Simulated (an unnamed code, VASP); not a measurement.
## Zr: VASP beside the unnamed code

The input INCAR:

```
ALGO     = Normal         # electronic algorithm
EDIFF    = 1E-6           # SCF threshold, eV
ENCUT    = 520            # plane-wave cutoff, eV
GGA      = PS             # functional
ISIF     = 2              # what is computed and relaxed
ISMEAR   = -1             # smearing method
LASPH    = T              # aspherical terms in the spheres
LCHARG   = F              # write CHGCAR
LREAL    = F              # projectors in reciprocal space
LWAVE    = F              # write WAVECAR
NBANDS   = 32             # bands
NELM     = 60             # most SCF steps
PREC     = Accurate       # precision mode
SIGMA    = 0.1            # smearing width, eV
```

File KPOINTS:

```
k-points
0
Gamma
  13 13 4
```

Contents of POSCAR:

```
Zr
1.0
    3.0369241832      0.0000000000      0.0000000000
   -1.5184620916      2.6300534920      0.0000000000
    0.0000000000      0.0000000000      9.8967219633
Zr
4
Direct
    1.0000000000      0.0000000000      0.0000000000
    0.0000000000      0.0000000000      0.5000000000
    0.3333333333      0.6666666667      0.2500000000
    0.6666666667      0.3333333333      0.7500000000
```

Input for the unnamed code:

```yaml
crystal:
  lattice:
    - [3.0369241832, 0.0, 0.0]
    - [-1.5184620916, 2.630053492, 0.0]
    - [0.0, 0.0, 9.8967219633]
  atoms:
    - { symbol: Zr, position: [1.0, 0.0, 0.0] }
    - { symbol: Zr, position: [0.0, 0.0, 0.5] }
    - { symbol: Zr, position: [0.3333333333, 0.6666666667, 0.25] }
    - { symbol: Zr, position: [0.6666666667, 0.3333333333, 0.75] }
hamiltonian:
  xc: pbesol
  pseudopotentials:
    kind: paw
    paw:
      Zr: "pseudopotentials/Zr.paw"
basis:
  ecutwfc: 420
  fft_grid_basis: typed
kpoints:
  mp_grid: { grid: [13, 13, 4], shift: [0, 0, 0] }
magnetization:
  spin_polarized: false
scf:
  occupations: { method: fermi_dirac, width: 0.1 }
  lower_state_search: "off"
output:
  stress: true
```

Alike in both runs: task single point; functional PBEsol; k mesh 13 × 13 × 4; occupations fermi-dirac, width 0.1 eV; no spin polarisation.

```csv
,VASP,unnamed code
version,VASP 6.6.1,unnamed code
potentials or method,"VASP PAW PBE potentials, release 64 (Zr_sv)","plane waves (420 eV) with PAW, scalar-relativistic"
plane-wave cutoff (eV),520,420
valence electrons in the cell,48,48
```

|  | VASP | unnamed code | unnamed code less VASP |
| --- | --- | --- | --- |
| pressure (GPa) | 15.2 | 15.0 | -0.12 |
| traceless stress, the component that is largest in VASP (GPa) | 1.07 | 1.08 | +0.008 |

VASP's potentials were made for PBE, not for PBEsol, and the unnamed code warns of the same on its side.

Time and hardware:

- unnamed code: 2.1 s of wall time on 2 threads of an Intel Xeon 6975P-C (Granite Rapids).

Each run was timed once on a host shared with other jobs, which can slow it. A run may also have computed things that aren't shown. The unnamed code was a development build.
